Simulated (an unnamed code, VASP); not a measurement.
## Ru: VASP beside the unnamed code

File INCAR:

```
ALGO = Normal
EDIFF = 1E-7
EDIFFG = -0.005
ENCUT = 600
IBRION = 2
ISIF = 3
ISMEAR = 0
LASPH = True
LCHARG = False
LREAL = False
LWAVE = False
NELM = 80
NSW = 100
PREC = Accurate
SIGMA = 0.1
```

File KPOINTS:

```
k-points
0
Gamma
  18 18 10
```

Contents of POSCAR:

```
Ru
1.0
    2.6731301681      0.0000000000      0.0000000000
   -1.3365650841      2.3149986332      0.0000000000
    0.0000000000      0.0000000000      4.2286285716
Ru
2
Direct
    0.3333333333      0.6666666667      0.2500000000
    0.6666666667      0.3333333333      0.7500000000
```

Input for the unnamed code:

```yaml
crystal:
  lattice:
    - [2.6731301674, 0.0, 0.0]
    - [-1.3365650837, 2.3149986326, 0.0]
    - [0.0, 0.0, 4.2286285695]
  atoms:
    - { symbol: Ru, position: [0.3333333333, 0.6666666667, 0.25] }
    - { symbol: Ru, position: [0.6666666667, 0.3333333333, 0.75] }
basis:
  ecutwfc: 420
kpoints:
  mp_grid: { grid: [18, 18, 10] }
hamiltonian:
  xc: lda
  pseudopotentials: { kind: paw, paw: { folder: soft_1 } }
scf:
  occupations: { method: gaussian, width: 0.1 }
output:
  forces: true
  stress: true
  eigenvalues: true
relax:
  adjacent_minimum: "off"
  f_tol: 0.005
  max_steps: 80
  cell: { stress_tol: 0.05 }
```

Alike in both runs: task relaxation of cell and atoms; functional LDA; k mesh 18 × 18 × 10; occupations gaussian, width 0.1 eV; no spin polarisation.

|  | VASP | unnamed code |
| --- | --- | --- |
| version | VASP 6.6.1 | unnamed code |
| potentials or method | VASP PAW LDA potentials, release 64 (Ru_pv), cutoff 600 eV | scalar-relativistic, plane waves, PAW |
| valence electrons in the cell | 28 | 32 |

```csv
,VASP,unnamed code,unnamed code less VASP
"gap on the k mesh at the Fermi level, each at its own relaxed structure (eV)",none,none,-
relaxed volume (Å³/atom),13.12,13.09,-0.031
relaxed cell length with the largest relative difference (Å),4.230,4.227,-0.0034
```

LDA's correlation is that of Perdew and Zunger in VASP and of Perdew and Wang (1992) in the unnamed code. A gap of «none» marks a metal or a gap that the smearing closes. VASP's potentials hold 28 valence electrons a cell and the unnamed code's 32, so a difference there can come from the potentials and not from the codes.

Time and hardware:

|  | VASP | unnamed code |
| --- | --- | --- |
| wall time | not given | 25 s |
| run on | 1 core | 1 thread |
| processor | Intel Xeon 6975P-C (Granite Rapids) | Arm Neoverse V2 |
| launch command | `mpirun -np 1 vasp_std > vasp.out` | `dft run input.yaml --threads 1 --pin off --max-ram 3072MiB --backend cpu --events-out ev --progress --plain --runs-dir out` |

Each time is that of a single run on a shared host, so it is rough. The unnamed code's time covers its whole relaxation, of 4 steps. The unnamed code was a development build.
